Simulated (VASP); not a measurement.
## In2Te2O: relaxation of cell and atoms with PBE

The system is In2Te2O.

```
In Te O
1.0
     4.52176    0.00000    0.00000
    -2.26088    3.91596    0.00000
     0.00000    0.00000    7.76173
In Te O
2 2 1
Direct
  0.33333 0.66667 0.83506
  0.33333 0.66667 0.16494
  0.00000 0.00000 0.50000
  0.33333 0.66667 0.50000
  0.66667 0.33333 0.00000
```

The cell was generated, and may not be a known phase.

```yaml
Program: VASP 6.6.1
Task: relaxation of cell and atoms
Functional: PBE
Potentials_or_basis: VASP PAW PBE potentials, release 64 (In_d, Te, O)
Cutoff: 600 eV
k_mesh: 3 × 3 × 2
Occupations: gaussian, width 0.15 eV
Spin: no spin polarisation
Dipole_correction: no
Further_INCAR_settings: ALGO = Normal; EDIFF = 1e-07; IBRION = 2; EDIFFG = -0.08; NSW = 36; ISIF = 3
```

```yaml
Relaxed_volume: 39.34 Å³/atom
Relaxed_cell: a = 4.935 Å, b = 4.935 Å, c = 9.326 Å, α = 90.00°, β = 90.00°, γ = 120.00°
Space_group_after_relaxing_to_0.1_Å: P-6m2 (No. 187)
Energy_gained_by_relaxing: 407.0 meV/atom
Ionic_steps: 11
Pressure_after_relaxing: -0.1 GPa
Largest_force_after_relaxing: 0.073 eV/Å
Band_gap_on_the_k_mesh: zero (bands 22 and 23 overlap by 0.29 eV)
```

Forces on the atoms (eV/Å):
```
In   0.000  0.000  0.073
In   0.000  0.000 -0.073
Te   0.000  0.000  0.000
Te   0.000  0.000  0.000
O    0.000  0.000  0.000
```

Stress tensor (GPa, compression positive):
```
-0.21  0.00  0.00
 0.00 -0.21  0.00
 0.00  0.00  0.08
```

Step by step:
```
step  energy change (eV)  largest force (eV/Å)  pressure (GPa)  volume (Å³)
   1              0.0000                1.9943           16.24       137.44
   2             -1.9514                0.3547           -1.11       200.52
   3             -1.9910                0.1435            0.25       186.32
   4             -1.9933                0.1997           -0.12       189.53
   5             -1.9933                0.1798            0.01       188.38
   6             -2.0188                0.0001            0.25       188.35
   7             -2.0224                0.0797            0.39       188.31
   8             -2.0224                0.0897            0.41       188.30
   9             -2.0286                0.0806            0.16       191.15
  10             -2.0312                0.0839           -0.18       195.54
  11             -2.0352                0.0727           -0.11       196.69
```

Final structure:
```xyz
5
Lattice="4.9350 0.0000 0.0000 -2.4675 4.2738 0.0000 0.0000 0.0000 9.3258" Properties=species:S:1:pos:R:3 pbc="T T T"
In    0.0000    2.8492    7.8881
In    0.0000    2.8492    1.4377
Te    0.0000    0.0000    4.6629
Te    0.0000    2.8492    4.6629
O     2.4675    1.4246    0.0000
```

Levels at points of the mesh, in eV from the Fermi level:
| k point | band 20 | band 21 | band 22 | band 23 | band 24 | band 25 |
| --- | --- | --- | --- | --- | --- | --- |
| (0.00, 0.00, 0.00) | -0.76 | -0.22 | -0.10 | -0.10 | 0.69 | 0.76 |
| (0.00, 0.00, 0.50) | -0.75 | -0.17 | -0.11 | -0.11 | -0.03 | 3.01 |

Wall time 7.9 min on 1 thread of Intel Xeon 8481C (shared host), peak memory 0.3 GiB.

Caveat: the k points lie up to 0.49 Å⁻¹ apart in the final cell; the volume moved by over 15 % at a fixed basis, so the end points are rough; semilocal functionals underestimate gaps, and a narrow one can read as zero; spin-orbit coupling is left out, which moves the levels of the heavy elements; the relaxation stopped at a loose force limit of 0.08 eV/Å, so its end isn't a converged minimum.
